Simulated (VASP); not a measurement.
# AlGaAs2 (P-4m2) in VASP: G0W0 quasiparticle levels with LDA

Aim: the G0W0 quasiparticle levels of AlGaAs2 with LDA.

All numbers are computed with VASP 6.6.1; they aren't measurements. Logs are shortened: lines on timing, memory, paths and dates and some standing lists are left out, and cuts for length are marked.

### Step 1. The cell of the first run

The structure is tetragonal, space group P-4m2 (No. 115). Conventional cell: a = 4.016 Å, b = 4.016 Å, c = 5.662 Å, α = 90.00°, β = 90.00°, γ = 90.00°. Within 3.2 Å of Al (site symmetry -4m2) lie 4 As at 2.45 Å. Within 3.2 Å of As (site symmetry 2mm) lie 2 Al at 2.45 Å and 2 Ga at 2.46 Å. Within 3.2 Å of Ga (site symmetry -4m2) lie 4 As at 2.46 Å.

### Step 2. G0W0 quasiparticle levels, LDA

POSCAR reads:

```
AlGaAs2
1.0
    4.0155116269      0.0000000000      0.0000000000
    0.0000000000      4.0155116269      0.0000000000
    0.0000000000      0.0000000000      5.6623033954
Al As Ga
1 2 1
Direct
    0.0000000000      0.0000000000      0.0000000000
    0.0000000000      0.5000000000      0.2492713590
    0.5000000000      0.0000000000      0.7507286410
    0.5000000000      0.5000000000      0.5000000000
```

INCAR.step1 reads:

```
  PREC = Accurate
  ENCUT = 500
  EDIFF = 1E-8
  ISMEAR = 0
  SIGMA = 0.01
  LREAL = F
  LASPH = T
  NELM = 60
  ALGO = Normal
  LWAVE = T
  LCHARG = F
```

INCAR.step2 reads:

```
  PREC = Accurate
  ENCUT = 500
  EDIFF = 1E-8
  ISMEAR = 0
  SIGMA = 0.01
  LREAL = F
  LASPH = T
  NELM = 1
  ALGO = Exact
  LWAVE = T
  LCHARG = F
  NBANDS = 134
  LOPTICS = T
  ISTART = 1
```

INCAR.step3 reads:

```
  PREC = Accurate
  ENCUT = 500
  EDIFF = 1E-8
  ISMEAR = 0
  SIGMA = 0.01
  LREAL = F
  LASPH = T
  ALGO = EVGW0
  LWAVE = F
  LCHARG = F
  NELMGW = 1
  NBANDS = 134
  ENCUTGW = 60.0
  NOMEGA = 48
  PRECFOCK = Fast
  ISTART = 1
  NBANDSGW = 21
```

KPOINTS reads:

```
regular mesh
0
Gamma
  4 4 2
```

Potentials or basis: VASP PAW LDA potentials, release 64 (Al_GW, As_GW, Ga_d_GW).

Command:

```console
> cat potpaw_LDA.64/Al_GW/POTCAR potpaw_LDA.64/As_GW/POTCAR potpaw_LDA.64/Ga_d_GW/POTCAR > POTCAR
> cp INCAR.step1 INCAR
> mpirun -np 1 vasp_std > vasp.out
> cp INCAR.step2 INCAR
> mpirun -np 1 vasp_std > vasp.out
> cp INCAR.step3 INCAR
> mpirun -np 1 vasp_std > vasp.out
```

OUTCAR:

```text
PREC = Accurate
   ENCUT = 500
   EDIFF = 1E-8
   ISMEAR = 0
   LREAL = F
   LASPH = T
   NELMGW = 1
   ENCUTGW = 60.0
   PRECFOCK = Fast
   ISTART = 1

 ion  position               nearest neighbor table
   1  0.000  0.000  0.000-   2 2.45   3 2.45   2 2.45   3 2.45
   2  0.000  0.500  0.249-   1 2.45   1 2.45   4 2.46   4 2.46
   3  0.500  0.000  0.751-   1 2.45   1 2.45   4 2.46   4 2.46
   4  0.500  0.500  0.500-   2 2.46   3 2.46   3 2.46   2 2.46

  LATTYP: Found a simple tetragonal cell.
 ALAT       =     4.0155116269
 C/A-ratio  =     1.4101075832

  Lattice vectors:

 A1 = (   4.0155116269,   0.0000000000,   0.0000000000)
 A2 = (   0.0000000000,   4.0155116269,   0.0000000000)
 A3 = (   0.0000000000,   0.0000000000,   5.6623033954)

Analysis of symmetry for initial positions (statically):
=====================================================================
 Subroutine PRICEL returns:
 Original cell was already a primitive cell.

 Routine SETGRP: Setting up the symmetry group for a
 simple tetragonal supercell.

 Subroutine GETGRP returns: Found  8 space group operations
 (whereof  8 operations were pure point group operations)
 out of a pool of 16 trial point group operations.

The static configuration has the point symmetry D_2d.

Analysis of symmetry for dynamics (positions and initial velocities):
=====================================================================
 Subroutine PRICEL returns:
 Original cell was already a primitive cell.

 Routine SETGRP: Setting up the symmetry group for a
 simple tetragonal supercell.

 Subroutine GETGRP returns: Found  8 space group operations
 (whereof  8 operations were pure point group operations)
 out of a pool of 16 trial point group operations.

The dynamic configuration has the point symmetry D_2d.

 Subroutine INISYM returns: Found  8 space group operations
 (whereof  8 operations are pure point group operations),
 and found     1 'primitive' translations

----------------------------------------------------------------------------------------

                                     Primitive cell

  volume of cell :      91.3009

  direct lattice vectors                    reciprocal lattice vectors
     4.015511627  0.000000000  0.000000000     0.249034268  0.000000000  0.000000000
     0.000000000  4.015511627  0.000000000     0.000000000  0.249034268  0.000000000
     0.000000000  0.000000000  5.662303395     0.000000000  0.000000000  0.176606573

  length of vectors
     4.015511627  4.015511627  5.662303395     0.249034268  0.249034268  0.176606573

  position of ions in fractional coordinates (direct lattice)
     0.000000000  0.000000000  0.000000000
     0.000000000  0.500000000  0.249271359
     0.500000000  0.000000000  0.750728641
     0.500000000  0.500000000  0.500000000

  ion indices of the primitive-cell ions
   primitive index   ion index
                 1           1
                 2           2
                 3           3
                 4           4

----------------------------------------------------------------------------------------

 KPOINTS: regular mesh

Automatic generation of k-mesh.
 Grid dimensions read from file:
 generate k-points for:    4    4    2

 Generating k-lattice:

  Cartesian coordinates                     Fractional coordinates (reciprocal lattice)
     0.062258567  0.000000000  0.000000000     0.250000000  0.000000000  0.000000000
     0.000000000  0.062258567  0.000000000     0.000000000  0.250000000  0.000000000
     0.000000000  0.000000000  0.088303287     0.000000000  0.000000000  0.500000000

  Length of vectors
     0.062258567  0.062258567  0.088303287

  Shift w.r.t. Gamma in fractional coordinates (k-lattice)
     0.000000000  0.000000000  0.000000000

 Subroutine IBZKPT returns following result:
 ===========================================

 Found     12 irreducible k-points:

 Following reciprocal coordinates:
            Coordinates               Weight
  0.000000  0.000000  0.000000      1.000000
  0.250000  0.000000  0.000000      4.000000
  0.500000  0.000000  0.000000      2.000000
  0.250000  0.250000  0.000000      4.000000
  0.500000  0.250000  0.000000      4.000000
  0.500000  0.500000  0.000000      1.000000
  0.000000  0.000000  0.500000      1.000000
  0.250000  0.000000  0.500000      4.000000
  0.500000  0.000000  0.500000      2.000000
  0.250000  0.250000  0.500000      4.000000
  0.500000  0.250000  0.500000      4.000000
  0.500000  0.500000  0.500000      1.000000
   k-points           NKPTS =     12   k-points in BZ     NKDIM =     32   number of bands    NBANDS=    134
   number of dos      NEDOS =    301   number of ions     NIONS =      4
   total plane-waves  NPLWV =  37800
   dimension x,y,z NGX =    30 NGY =   30 NGZ =   42
   dimension x,y,z NGXF=    60 NGYF=   60 NGZF=   84
   ions per type =               1   2   1
   NGX,Y,Z   is equivalent  to a cutoff of  12.42, 12.42, 12.33 a.u.
   NGXF,Y,Z  is equivalent  to a cutoff of  24.84, 24.84, 24.66 a.u.
 SYSTEM =  unknown system
   PREC   = accura    normal or accurate (medium, high low for compatibility)
   ISTART =      1    job   : 0-new  1-cont  2-samecut
   ICHARG =      0    charge: 1-file 2-atom 10-const
   ISPIN  =      1    spin polarized calculation?
   LNONCOLLINEAR =      F non collinear calculations
   LSORBIT =      F    spin-orbit coupling
   LASPH  =      T    aspherical Exc in radial PAW
   ENCUT  =  500.0 eV  36.75 Ry    6.06 a.u.   7.32  7.32 10.32*2*pi/ulx,y,z
   NELM   =     60;   NELMIN=  2; NELMDL=  0     # of ELM steps
   EDIFF  = 0.1E-07   stopping-criterion for ELM
   LREAL  =      F    real-space projection
   EDIFFG = 0.1E-06   stopping-criterion for IOM
   NSW    =      0    number of steps for IOM
   IBRION =     -1    ionic relax: 0-MD 1-quasi-New 2-CG
   NFREE  =      0    steps in history (QN), initial steepest desc. (CG)
   ISIF   =      0    stress and relaxation
   ISYM   =      3    0-nonsym 1-usesym 2-fastsym
   POTIM  = 0.5000    time-step for ionic-motion
   TEBEG  =    0.0;   TEEND  =   0.0 temperature during run
   PSTRESS=    0.0 pullay stress
   NELECT =      26.0000    total number of electrons
   NUPDOWN=      -1.0000    fix difference up-down
   EMIN   =  10.00;   EMAX   =-10.00  energy-range for DOS
   EFERMI =   0.00;   METHOD = LEGACY
   ISMEAR =     0;   SIGMA  =   0.01  broadening in eV -4-tet -1-fermi 0-gaus
   EFERMI_NEDOS =   21; number of points for ismear=-14 and -15
   IALGO  =     38    algorithm
   IMIX   =      4    mixing-type and parameters
     AMIX     =   0.40;   BMIX     =  1.00
     AMIX_MAG =   1.60;   BMIX_MAG =  1.00
  volume/ion in A,a.u.               =      22.83       154.03
  Fermi-wavevector in a.u.,A,eV,Ry     =   1.077063  2.035353 15.783629  1.160064
  Thomas-Fermi vector in A             =   2.212964
   LORBIT       =      0    0 simple, 1 ext, 2 COOP (PROOUT), +10 PAW based schemes
   GGA     = CA    functional components
   LHFCALC =     T    Hartree Fock is set to
   PRECFOCK=fast      Normal, Fast or Accurate (Low or Medium for compatibility)
   ENCUT4O =  -1.0   cutoff for four orbital integrals eV
   NKREDX  =     1    reduce k-point grid by
   NKREDY  =     1    reduce k-point grid by
   NKREDZ  =     1    reduce k-point grid by
   AEXX    =    1.0000 exact exchange contribution
   HFSCREEN=    0.0000 screening length (either q_TF or 0.3 A-1)
   HFSCREENC=   0.0000 screening length for correlation (either q_TF or 0.3 A-1)
   ENCUTFOCK=  -1.0 apply spherical cutoff to Coloumb kernel
   IVDW    =     0    specifies the selected vdW correction
   LEPSILON=     F    determine dielectric tensor
   LRPA    =     F    only Hartree local field effects (RPA)
   LRPAFORCE           =     F    calculate RPA forces
   ENCUTGW             =  60.0    cutoff for response function in eV
   ENCUTGWSOFT         =  48.0    soft cutoff for Coulomb kernel in GW response function in eV
   ENCUTLF             =  -1.0    cutoff for local field effects
   NELMGW              =     1    number of iterations in solving QP/BSE equation
   NELMHF              =     1    number of iterations in the inner HF iteration
   NKREDLFX            =     1    NKREDLFY  =   1   NKREDLFZ  =   1
 non-spin polarized calculation
 Gauss-broadening in eV      SIGMA  =   0.01
  energy-cutoff  :      500.00
  volume of cell :       91.30
 maximum number of plane-waves:      2348
 NGX is ok and might be reduce to    30
  NGX = 16; NGY = 16; NGZ = 24
   NGX = 15   NGY = 15   NGZ = 21
 maximum number of plane-waves:       104
 NGX is ok and might be reduce to    14

 QP shifts <psi_nk| G(iteration)W_0 |psi_nk>: iteration 1
 for sc-GW calculations column KS-energies equals QP-energies in previous step
 and V_xc(KS)=  KS-energies - (<T + V_ion + V_H > + <T+V_H+V_ion>^1  + <V_x>^1)

 k-point   1 :       0.0000    0.0000    0.0000
  band No.  KS-energies  QP-energies   sigma(KS)   V_xc(KS)     V^pw_x(r,r')   Z            occupation Imag(sigma)

      1     -11.3117     -14.3191     -26.2273     -21.6880     -34.7325       0.6625       2.0000       0.2711
      2     -11.2428     -14.3650     -26.5864     -21.9177     -35.1051       0.6687       2.0000       0.2564
      3     -11.2428     -14.3650     -26.5864     -21.9177     -35.1051       0.6687       2.0000       0.2564
      4     -11.2058     -14.3037     -26.5964     -21.9276     -35.0754       0.6635       2.0000       0.2281
      5     -11.1799     -14.3290     -26.6696     -21.9767     -35.1628       0.6710       2.0000       0.2253
      6      -8.8028      -8.7690     -11.2571     -11.3107     -17.9863       0.6321       2.0000       1.0555
[... 13 lines left out ...]
     20      11.3732      11.7630      -7.7502      -8.2709      -2.5873       0.7488       0.0000      -0.2764
     21      12.8252      13.1535      -9.0200      -9.4647      -3.8549       0.7382       0.0000      -0.3117

 k-point   2 :       0.2500    0.0000    0.0000
  band No.  KS-energies  QP-energies   sigma(KS)   V_xc(KS)     V^pw_x(r,r')   Z            occupation Imag(sigma)

      1     -11.3026     -14.3214     -26.2480     -21.7009     -34.7579       0.6639       2.0000       0.2716
      2     -11.2602     -14.3489     -26.4629     -21.8374     -34.9745       0.6678       2.0000       0.2602
      3     -11.2419     -14.3702     -26.5891     -21.9201     -35.1083       0.6700       2.0000       0.2566
      4     -11.2007     -14.3074     -26.6111     -21.9402     -35.0924       0.6651       2.0000       0.2273
      5     -11.1840     -14.3249     -26.6552     -21.9656     -35.1477       0.6698       2.0000       0.2259
      6      -8.3731      -8.3484     -11.4485     -11.4868     -18.0176       0.6433       2.0000       1.0168
[... 13 lines left out ...]
     20      11.0607      11.3818      -8.6414      -9.0763      -3.6175       0.7382       0.0000      -0.2503
     21      11.4932      12.0968      -9.3749     -10.2117      -3.9513       0.7213       0.0000      -0.3218

 k-point   3 :       0.5000    0.0000    0.0000
  band No.  KS-energies  QP-energies   sigma(KS)   V_xc(KS)     V^pw_x(r,r')   Z            occupation Imag(sigma)

      1     -11.3002     -14.3211     -26.2565     -21.6973     -34.7733       0.6626       2.0000       0.2710
      2     -11.2710     -14.3271     -26.3712     -21.7872     -34.8738       0.6667       2.0000       0.2638
      3     -11.2410     -14.3725     -26.5909     -21.9226     -35.1105       0.6708       2.0000       0.2564
      4     -11.1951     -14.3167     -26.6222     -21.9519     -35.1065       0.6684       2.0000       0.2273
      5     -11.1884     -14.3183     -26.6397     -21.9545     -35.1318       0.6680       2.0000       0.2266
      6      -7.4340      -7.3722     -11.8584     -11.9511     -18.0575       0.6662       2.0000       0.8931
[... 13 lines left out ...]
     20       9.2178       9.7061      -9.0169      -9.6788      -4.3478       0.7377       0.0000      -0.1756
     21       9.5517      10.0764      -9.2778      -9.9906      -4.7166       0.7362       0.0000      -0.1643
[... 179 lines left out ...]
      1     -11.2998     -14.3261     -26.2590     -21.6993     -34.7764       0.6637       2.0000       0.2721
      2     -11.2816     -14.3304     -26.3441     -21.7625     -34.8610       0.6654       2.0000       0.2681
      3     -11.2300     -14.3511     -26.5902     -21.9339     -35.0966       0.6703       2.0000       0.2534
      4     -11.1943     -14.3035     -26.6171     -21.9374     -35.1080       0.6644       2.0000       0.2275
      5     -11.1922     -14.3278     -26.6353     -21.9625     -35.1209       0.6710       2.0000       0.2263
      6      -6.9984      -6.9173     -12.0626     -12.1832     -18.1218       0.6726       2.0000       0.8436
[... 13 lines left out ...]
     20      11.0070      11.4950      -9.2303      -9.8980      -4.2364       0.7308       0.0000      -0.2511
     21      11.0480      11.6160      -9.6879     -10.4671      -4.5440       0.7289       0.0000      -0.2734

 k-point  12 :       0.5000    0.5000    0.5000
  band No.  KS-energies  QP-energies   sigma(KS)   V_xc(KS)     V^pw_x(r,r')   Z            occupation Imag(sigma)

      1     -11.2960     -14.3313     -26.2876     -21.7212     -34.8064       0.6647       2.0000       0.2696
      2     -11.2960     -14.3313     -26.2876     -21.7212     -34.8064       0.6647       2.0000       0.2696
      3     -11.2149     -14.3419     -26.6247     -21.9664     -35.1306       0.6713       2.0000       0.2525
      4     -11.2000     -14.2995     -26.5937     -21.9206     -35.0840       0.6633       2.0000       0.2289
      5     -11.1899     -14.3281     -26.6385     -21.9667     -35.1253       0.6717       2.0000       0.2258
      6      -6.5522      -6.4551     -12.2661     -12.4105     -18.1945       0.6731       2.0000       0.7896
[... 13 lines left out ...]
     20       9.1581       9.5190      -8.8356      -9.3200      -4.2954       0.7451       0.0000      -0.1597
     21       9.7096       9.9878      -8.5671      -8.9397      -4.0201       0.7466       0.0000      -0.1514
```

It took 5 min on 1 thread of Intel Xeon 6975P-C (Granite Rapids), shared host; peak memory 1.6 GiB.

Results:

| Property | Result |
| --- | --- |
| Quasiparticle gap | 1.57 eV |
| Least direct quasiparticle gap | 1.74 eV |
| Band gap of the starting levels on the mesh | 0.89 eV |
| Least direct gap of the starting levels on the mesh | 0.89 eV |

Caveat: the k points lie up to 0.55 Å⁻¹ apart; bands, screening cutoff and mesh are small and nothing is extrapolated, so the quasiparticle values aren't converged.
